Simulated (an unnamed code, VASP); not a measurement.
**WS2 in VASP and in the unnamed code**

The input INCAR:

```
ALGO = Normal
EDIFF = 1E-6
ENCUT = 520
GGA = PS
ISIF = 2
ISMEAR = 0
LASPH = T
LCHARG = T
LELF = T
LREAL = F
LVHAR = T
LWAVE = F
NBANDS = 35
NELM = 100
PREC = Accurate
SIGMA = 0.05
```

The input KPOINTS:

```
k-points
0
Gamma
  12 12 2
```

Contents of POSCAR:

```
WS2
1.0
    3.3182037307      0.0000000000      0.0000000000
   -1.6591018653      2.8736487257      0.0000000000
    0.0000000000      0.0000000000     22.0365227958
W S
2 4
Direct
    0.3333333333      0.6666666667      0.6345659624
    0.6666666667      0.3333333333      0.3654340376
    0.3333333333      0.6666666667      0.2989660749
    0.6666666667      0.3333333333      0.5680485953
    0.3333333333      0.6666666667      0.4319514047
    0.6666666667      0.3333333333      0.7010339251
```

Input for the unnamed code:

```yaml
crystal:
  lattice:
    - [3.3182037307, 0.0, 0.0]
    - [-1.6591018653, 2.8736487257, 0.0]
    - [0.0, 0.0, 22.0365227958]
  atoms:
    - { symbol: W, position: [0.3333333333, 0.6666666667, 0.6345659624] }
    - { symbol: W, position: [0.6666666667, 0.3333333333, 0.3654340376] }
    - { symbol: S, position: [0.3333333333, 0.6666666667, 0.2989660749] }
    - { symbol: S, position: [0.6666666667, 0.3333333333, 0.5680485953] }
    - { symbol: S, position: [0.3333333333, 0.6666666667, 0.4319514047] }
    - { symbol: S, position: [0.6666666667, 0.3333333333, 0.7010339251] }
basis:
  ecutwfc: 420
kpoints:
  mp_grid: { grid: [12, 12, 2] }
hamiltonian:
  xc: pbesol
  pseudopotentials: { kind: paw, paw: { folder: soft_1 } }
scf:
  occupations: { method: gaussian, width: 0.05 }
output:
  forces: true
  stress: true
  eigenvalues: true
```

Alike in both runs: task single point; functional PBEsol; k mesh 12 × 12 × 2; occupations gaussian, width 0.05 eV; no spin polarisation.

```csv
,VASP,unnamed code
version,VASP 6.6.1,unnamed code
potentials or method,"VASP PAW PBE potentials, release 64 (W_sv, S)","scalar-relativistic, plane waves, PAW"
plane-wave cutoff (eV),520,420
valence electrons in the cell,52,52
```

|  | VASP | unnamed code | unnamed code less VASP |
| --- | --- | --- | --- |
| gap on the k mesh at the Fermi level (eV) | 0.07 | 0.05 | -0.017 |
| least direct gap on the mesh (eV) | 1.20 | 1.20 | -0.002 |
| rms of the force components (eV/Å) | 0.421 | 0.411 | -0.0100 |

VASP's potentials were made for PBE, not for PBEsol, and the unnamed code warns of the same on its side. Atom by atom the forces differ by 0.010 eV/Å (rms over components).

Neither program's run includes spin-orbit coupling.

Run times:

- unnamed code: 16 s of wall time on 2 threads of an Arm Neoverse N1, started by `dft run input.yaml --threads 2 --pin off --max-ram 4096MiB --backend cpu --events-out ev --progress --plain --runs-dir out`.

Each run was timed once on a shared host, so it is rough. A time includes anything else that the run computed. The unnamed code was a development build. These times show the scale of the cost.
